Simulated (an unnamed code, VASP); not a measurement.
# Two plane-wave programs on SnO

The input INCAR:

```
PREC = Accurate
ENCUT = 520
EDIFF = 1E-6
ISMEAR = -1
SIGMA = 0.05
LREAL = F
LASPH = T
NELM = 150
ALGO = Normal
ISIF = 2
LWAVE = F
LCHARG = F
MAGMOM = 0 0 0 0 0 0 0 0 0 0 0 0
LORBIT = 11
LSORBIT = T
GGA_COMPAT = F
LORBMOM = T
GGA = PS
NBANDS = 54
```

The input KPOINTS:

```
Automatic mesh
0
Gamma
  7 7 6
```

Contents of POSCAR:

```
SnO
1.0
    3.8884925471      0.0000000000      0.0000000000
    0.0000000000      3.8884925471      0.0000000000
    0.0000000000      0.0000000000      4.9827594627
Sn O
2 2
Direct
    0.5000000000      0.0000000000      0.7646261400
    0.0000000000      0.5000000000      0.2353738600
    0.0000000000      0.0000000000      0.0000000000
    0.5000000000      0.5000000000      0.0000000000
```

input.yaml

```yaml
crystal:
  lattice:
    - [3.8884925471, 0.0, 0.0]
    - [0.0, 3.8884925471, 0.0]
    - [0.0, 0.0, 4.9827594627]
  atoms:
    - { symbol: Sn, position: [0.5, 0.0, 0.76462614] }
    - { symbol: Sn, position: [0.0, 0.5, 0.23537386] }
    - { symbol: O, position: [0.0, 0.0, 0.0] }
    - { symbol: O, position: [0.5, 0.5, 0.0] }
hamiltonian:
  xc: pbesol
  pseudopotentials: { kind: paw_fr }
magnetization:
  noncollinear: true
  spin_orbit: true
kpoints:
  mp_grid: { grid: [7, 7, 6] }
scf:
  occupations: { method: fermi_dirac, width: 0.05 }
output:
  forces: true
  stress: true
  eigenvalues: true
  write_density: true
  write_potential: true
  elf: true
  volumetric_format: npy
```

Alike in both runs: task single point; functional PBEsol; k mesh 7 × 7 × 6; occupations fermi-dirac, width 0.05 eV; non-collinear spin, spin-orbit coupling.

|  | VASP | unnamed code |
| --- | --- | --- |
| version | VASP 6.6.1 | unnamed code |
| potentials or method | VASP PAW PBE potentials, release 64 (Sn_d, O) | unnamed-code PAW |
| plane-wave cutoff (eV) | 520 | 420 |
| valence electrons in the cell | 40 | 40 |

```tsv
	VASP	unnamed code	unnamed code less VASP
pressure (GPa)	-5.1	-5.3	-0.18
traceless stress, the component that is largest in VASP (GPa)	0.72	0.71	-0.012
rms of the force components (eV/Å)	0.240	0.270	+0.0297
```

VASP's potentials were made for PBE, not for PBEsol. Atom by atom the forces differ by 0.030 eV/Å (rms over components).

Noted on the unnamed code's run: odd divisions of the mesh miss points on the zone boundary, where band edges often lie, so the gap on the mesh can be too wide.

Cost of the runs:

|  | VASP | unnamed code |
| --- | --- | --- |
| wall time | not given | 18 s |
| run on | 1 core | 2 threads |
| processor | Intel Xeon Platinum 8488C (Sapphire Rapids) | Arm Neoverse V2 |
| launch command | `mpirun -np 1 vasp_ncl > vasp.out` | `dft run input.yaml --threads 2 --pin off --max-ram 5120MiB --backend cpu --events-out ev --progress --plain --runs-dir out` |

Each time is that of a single run on a host shared with other jobs, which can slow it. A time includes anything else that the run computed. The unnamed code was a development build.
